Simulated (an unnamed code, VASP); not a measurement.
One calculation of SbS2, two programs

```
Sb S
1.0
     5.96681    0.00000    0.00000
     0.00000    6.14849    0.00000
     0.00000    0.00000    4.01612
Sb S
2 4
Direct
  0.50000 0.50000 0.50000
  0.00000 0.00000 0.00000
  0.22500 0.82500 0.50000
  0.72500 0.67500 0.00000
  0.77500 0.17500 0.50000
  0.27500 0.32500 0.00000
```

Alike in both runs: task relaxation of cell and atoms; functional PBE; k mesh 6 × 6 × 10; occupations gaussian, width 0.1 eV; no spin polarisation.

```csv
,VASP,unnamed code
version,VASP 6.6.1,unnamed code
potentials or method,"VASP PAW PBE potentials, release 64 (Sb, S)","scalar-relativistic, plane waves, PAW"
plane-wave cutoff (eV),600,420
valence electrons in the cell,34,54
```

```tsv
	VASP	unnamed code	unnamed code less VASP
gap on the k mesh at the Fermi level, each at its own relaxed structure (eV)	none	none	-
relaxed volume (Å³/atom)	25.11	25.20	+0.094
relaxed length of the cell vector where the two differ most in proportion (Å)	4.031	4.058	+0.0267
```

A gap of «none» marks a metal or a gap that the smearing closes. VASP's potentials hold 34 valence electrons a cell and the unnamed code's 54, so a difference there can come from the potentials and not from the codes.

Spin-orbit coupling is off throughout.

Time and hardware:

|  | VASP | unnamed code |
| --- | --- | --- |
| wall time | not given | 91 s |
| run on | 1 core | 1 thread |
| processor | Intel Xeon Platinum 8259CL (Skylake/Cascade Lake) | AMD EPYC 7B13 (Zen 3) |
| launch command | `mpirun -np 1 vasp_std > vasp.out` | `dft run input.yaml --threads 1 --pin off --max-ram 2560MiB --backend cpu --events-out ev --progress --plain --runs-dir out` |

Each time is that of a single run on a host shared with other jobs, which can slow it. The unnamed code's time covers its whole relaxation, of 4 steps. The unnamed code was a development build. These times show the scale of the cost.
